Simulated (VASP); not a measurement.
## Rh: single point with r2SCAN

Rh:

```
Rh
1.0
     2.70363    0.00000    0.00000
    -1.35181    2.34141    0.00000
     0.00000    0.00000    4.34838
Rh
2
Cartesian
  0.0000 1.5609 1.0871
  1.3518 0.7805 3.2613
```

This isn't the form of Rh at room conditions, which is fcc.

```yaml
Program: VASP 6.6.1
Task: single point
Functional: r2SCAN
Potentials_or_basis: VASP PAW PBE potentials, release 64 (Rh_pv)
Cutoff: 520 eV
k_mesh: 18 × 18 × 10
Occupations: gaussian, width 0.1 eV
Spin: no spin polarisation
Dipole_correction: no
Further_INCAR_settings: ALGO = Normal; EDIFF = 1e-06; NBANDS = 22
```

```yaml
Pressure: 1.2 GPa
Band_gap_on_the_k_mesh: zero (bands 15 and 16 overlap by 2.48 eV)
```

Stress tensor (GPa, compression positive):
```
1.20 0.00 0.00
0.00 1.20 0.00
0.00 0.00 1.28
```

Levels at points of the mesh, in eV from the Fermi level:
```
           k point  band 11  band 12  band 13  band 14  band 15  band 16  band 17  band 18  band 19  band 20
(0.00, 0.00, 0.00)    -3.16    -2.61    -2.61    -2.05    -2.05     0.12     0.12     0.93     9.14    16.61
(0.50, 0.00, 0.00)    -2.80    -2.30    -2.21     0.40     0.65     0.72     3.17     5.39    10.90    11.37
(0.00, 0.00, 0.50)    -3.29    -3.29    -3.29    -3.29    -0.48    -0.48    -0.48    -0.48    15.59    15.59
(0.50, 0.00, 0.50)    -1.77    -1.77    -0.31    -0.31     0.60     0.60     2.85     2.85     9.79     9.79
```

It took 5.3 min on 1 thread of Intel(R) Xeon(R) Platinum 8259CL CPU @ 2.50GHz (Skylake/Cascade Lake), on a shared host, peak memory 0.22 GiB.

Caveat: the PAW data sets were made with another functional, which shifts forces and pressure a little.
